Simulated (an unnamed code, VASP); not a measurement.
# Two plane-wave programs on BiHO2

File INCAR:

```
SYSTEM = BiHO2
PREC = Accurate
ENCUT = 1000
EDIFF = 1E-6
ISMEAR = 0
SIGMA = 0.01
LREAL = .False.
LASPH = .True.
NELM = 120
ALGO = Normal
ISIF = 2
LWAVE = .False.
LCHARG = .False.
GGA = PE
NBANDS = 38
GGA_COMPAT = .False.
NELMDL = -8
```

KPOINTS

```
regular mesh
0
Gamma
  1 1 1
  0 0 0
```

POSCAR

```
BiHO2
1.0
   11.8900000000      0.0000000000      0.0000000000
    0.0000000000     11.4600000000      0.0000000000
    0.0000000000      0.0000000000     13.3800000000
Bi O H
2 4 2
Direct
    0.4228334700      0.5023970300      0.6213542600
    0.4228334700      0.5023970300      0.3784065800
    0.4762127800      0.6076771400      0.4998804200
    0.3784693000      0.3926701600      0.4998804200
    0.5764743500      0.4271055800      0.6634379700
    0.5764743500      0.4271055800      0.3363228700
    0.6214751900      0.4036570700      0.6064529100
    0.6214751900      0.4036570700      0.3933079200
```

Input for the unnamed code:

```yaml
crystal:
  lattice:
    - [11.89, 0.0, 0.0]
    - [0.0, 11.46, 0.0]
    - [0.0, 0.0, 13.38]
  atoms:
    - { symbol: Bi, position: [0.42283347, 0.50239703, 0.62135426] }
    - { symbol: Bi, position: [0.42283347, 0.50239703, 0.37840658] }
    - { symbol: O, position: [0.47621278, 0.60767714, 0.49988042] }
    - { symbol: O, position: [0.3784693, 0.39267016, 0.49988042] }
    - { symbol: O, position: [0.57647435, 0.42710558, 0.66343797] }
    - { symbol: H, position: [0.62147519, 0.40365707, 0.60645291] }
    - { symbol: O, position: [0.57647435, 0.42710558, 0.33632287] }
    - { symbol: H, position: [0.62147519, 0.40365707, 0.39330792] }
basis:
  ecutwfc: 420
  ecutrho_ratio: 4
kpoints:
  mp_grid: { grid: [1, 1, 1] }
hamiltonian:
  xc: pbe
scf:
  occupations: { method: gaussian, width: 0.01 }
output:
  forces: true
  eigenvalues: true
  populations: true
```

Alike in both runs: task single point; functional PBE; k mesh 1 × 1 × 1; occupations gaussian, width 0.01 eV; no spin polarisation.

|  | VASP | unnamed code |
| --- | --- | --- |
| version | VASP 6.6.1 | unnamed code |
| potentials or method | VASP PAW PBE potentials, release 64 (Bi_d, O_h, H_h) | scalar-relativistic, plane waves, PAW |
| plane-wave cutoff (eV) | 1000 | 420 |
| valence electrons in the cell | 56 | 56 |

|  | VASP | unnamed code | unnamed code less VASP |
| --- | --- | --- | --- |
| gap on the k mesh at the Fermi level (eV) | 3.46 | 3.47 | +0.008 |
| rms of the force components (eV/Å) | 0.186 | 0.202 | +0.0166 |

Spin-orbit coupling is off throughout.

Run times:

|  | unnamed code | VASP |
| --- | --- | --- |
| wall time | 5.3 s | not given |
| run on | 2 threads | 1 core |
| processor | Arm Neoverse V1 | AMD EPYC 7R13 (Zen 3) |
| launch command | `dft run input.yaml --threads 2 --pin off --max-ram 5120MiB --backend cpu --events-out ev --progress --plain --runs-dir out` | `mpirun -np 1 vasp_gam > vasp.out` |

Each run was timed once on a host shared with other jobs, which can slow it. A run may also have computed things that aren't shown. The unnamed code was a development build.
